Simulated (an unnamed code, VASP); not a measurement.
## Al: VASP beside the unnamed code

Contents of POSCAR:

```
Al
1.0
   -1.5912186900      1.5514382228      1.5514382228
    1.5912186900     -1.6309991572      1.6309991572
    1.5912186900      1.6309991572     -1.6309991572
Al
1
Direct
    0.0000000000      0.0000000000      0.0000000000
```

The input INCAR.step1:

```
SYSTEM = Al
  ALGO = Normal
  EDIFF = 1E-4
  ENCUT = 520
  GGA = PE
  ISMEAR = 0
  LASPH = .True.
  LCHARG = .False.
  LREAL = .False.
  LWAVE = .True.
  NBANDS = 8
  NELM = 100
  PREC = Accurate
  SIGMA = 0.15
```

The input INCAR.step2:

```
SYSTEM = Al
  ALGO = Normal
  EDIFF = 1E-6
  ENCUT = 520
  ISIF = 2
  ISMEAR = 0
  ISTART = 1
  LASPH = .True.
  LCHARG = .False.
  LMIXTAU = .True.
  LREAL = .False.
  LWAVE = .False.
  METAGGA = R2SCAN
  NBANDS = 8
  NELM = 100
  PREC = Accurate
  SIGMA = 0.15
```

The input KPOINTS:

```
k-points
0
Gamma
  20 20 20
  0 0 0
```

Input for the unnamed code:

```yaml
crystal:
  lattice:
    - [-1.59121869, 1.5514382228, 1.5514382228]
    - [1.59121869, -1.6309991572, 1.6309991572]
    - [1.59121869, 1.6309991572, -1.6309991572]
  atoms:
    - { symbol: Al, position: [0.0, 0.0, 0.0] }
basis:
  ecutwfc: 500
kpoints:
  mp_grid: { grid: [20, 20, 20] }
hamiltonian:
  xc: r2scan
scf:
  occupations: { method: gaussian, width: 0.15 }
output:
  forces: true
  stress: true
  eigenvalues: true
```

Change from the starting cell: strain -0.0500 x Voigt [0, 0, 0, 1, 0, 0], atoms carried along.

Alike in both runs: task single point; functional r2SCAN; k mesh 20 × 20 × 20; occupations gaussian, width 0.15 eV; no spin polarisation.

```csv
,VASP,unnamed code
version,VASP 6.6.1,unnamed code
potentials or method,"VASP PAW PBE potentials, release 64 (Al)","scalar-relativistic, plane waves, PAW"
plane-wave cutoff (eV),520,500
valence electrons in the cell,3,3
```

|  | VASP | unnamed code | unnamed code less VASP |
| --- | --- | --- | --- |
| gap on the k mesh at the Fermi level (eV) | none | none | - |
| pressure (GPa) | 0.4 | 0.8 | +0.31 |
| traceless stress, the component that is largest in VASP (GPa) | 2.98 | 2.99 | +0.008 |

VASP's potentials were made for PBE, not for r2SCAN. A gap of «none» marks a metal or a gap that the smearing closes. With one functional, cell and mesh, what is left measures potentials, basis and numerics.

Run times:

|  | VASP | unnamed code |
| --- | --- | --- |
| wall time | not given | 44 s |
| run on | 1 core | 1 thread |
| processor | Intel Xeon Platinum 8488C (Sapphire Rapids) | AMD EPYC (Zen 3) |
| launch command | `mpirun -np 1 vasp_std > vasp.out` | `dft run input.yaml --threads 1 --pin off --max-ram 2560MiB --backend cpu --events-out ev --progress --plain --runs-dir out` |

Each run was timed once on a host shared with other jobs, which can slow it. A time includes anything else that the run computed. The unnamed code was a development build.
